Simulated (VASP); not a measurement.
Set up this calculation in VASP 6.6.1, as the native input.

```
Task                               : single point
Functional                         : HSE06
Potentials or basis                : VASP PAW PBE potentials, release 64 (Na_pv, Sr_sv, I)
Cutoff                             : 520 eV
k mesh                             : 2 × 2 × 2
Occupations                        : gaussian, width 0.01 eV
Spin                               : no spin polarisation
Dipole correction                  : no
Grid for exact exchange (PRECFOCK) : Fast
Further INCAR settings             : ALGO = Normal; EDIFF = 1e-06; NBANDS = 27
Share of exact exchange            : 0.25
Screening parameter                : 0.2079 1/Å
```

Crystal: NaSrI3.

```
Na Sr I
1.0
     6.49365    0.00000    0.00000
     0.00000    6.49365    0.00000
     0.00000    0.00000    6.49365
Na Sr I
1 1 3
Direct
  0.00000 0.00000 0.00000
  0.50000 0.50000 0.50000
  0.50000 0.50000 0.00000
  0.50000 0.00000 0.50000
  0.00000 0.50000 0.50000
```

This cell differs from its parent crystal: strain +1.5%.

The input as run:

POSCAR

```
NaSrI3
1.0
    6.4936540890      0.0000000000      0.0000000000
    0.0000000000      6.4936540890      0.0000000000
    0.0000000000      0.0000000000      6.4936540890
Na Sr I
1 1 3
Direct
    0.0000000000      0.0000000000      0.0000000000
    0.5000000000      0.5000000000      0.5000000000
    0.5000000000      0.5000000000      0.0000000000
    0.5000000000      0.0000000000      0.5000000000
    0.0000000000      0.5000000000      0.5000000000
```

INCAR.step1

```
SYSTEM = NaSrI3
ALGO = Normal ; EDIFF = 1E-5
ENCUT = 520 ; GGA = PE
ISIF = 2 ; ISMEAR = 0
LASPH = .TRUE. ; LREAL = .FALSE.
LWAVE = .TRUE. ; NBANDS = 27
NELM = 80 ; PREC = Accurate
SIGMA = 0.01
```

INCAR.step2

```
SYSTEM = NaSrI3
ALGO = Normal ; EDIFF = 1E-6
ENCUT = 520 ; GGA = PE
HFSCREEN = 0.2079 ; ISIF = 2
ISMEAR = 0 ; ISTART = 1
LASPH = .TRUE. ; LCHARG = .TRUE.
LELF = .TRUE. ; LHFCALC = .TRUE.
LREAL = .FALSE. ; LVHAR = .TRUE.
LWAVE = .FALSE. ; NBANDS = 27
NELM = 80 ; PREC = Accurate
PRECFOCK = Fast ; SIGMA = 0.01
```

KPOINTS

```
k-points
0
G
  2 2 2
  0 0 0
```

Potentials or basis: VASP PAW PBE potentials, release 64 (Na_pv, Sr_sv, I).

The run is started by

```sh
$ cat potpaw_PBE.64/Na_pv/POTCAR potpaw_PBE.64/Sr_sv/POTCAR potpaw_PBE.64/I/POTCAR > POTCAR
$ cp INCAR.step1 INCAR
$ mpirun -np 1 vasp_std > vasp.out
$ cp INCAR.step2 INCAR
$ mpirun -np 1 vasp_std > vasp.out
```

It gave:

```
Pressure               : -0.4 GPa
Band gap on the k mesh : 3.34 eV (least direct gap 3.63 eV)
```

Caveat: the k points lie up to 0.48 Å⁻¹ apart; the cell differs from its parent crystal (strain +1.5%); the PAW data sets were made with another functional, which shifts forces and pressure a little; spin-orbit coupling is left out, which moves the levels of the heavy elements.

Run time: 2.1 min on 1 thread of AMD EPYC 9R45 96-Core Processor (Zen 5), with other jobs on the host, peak memory 0.42 GiB.
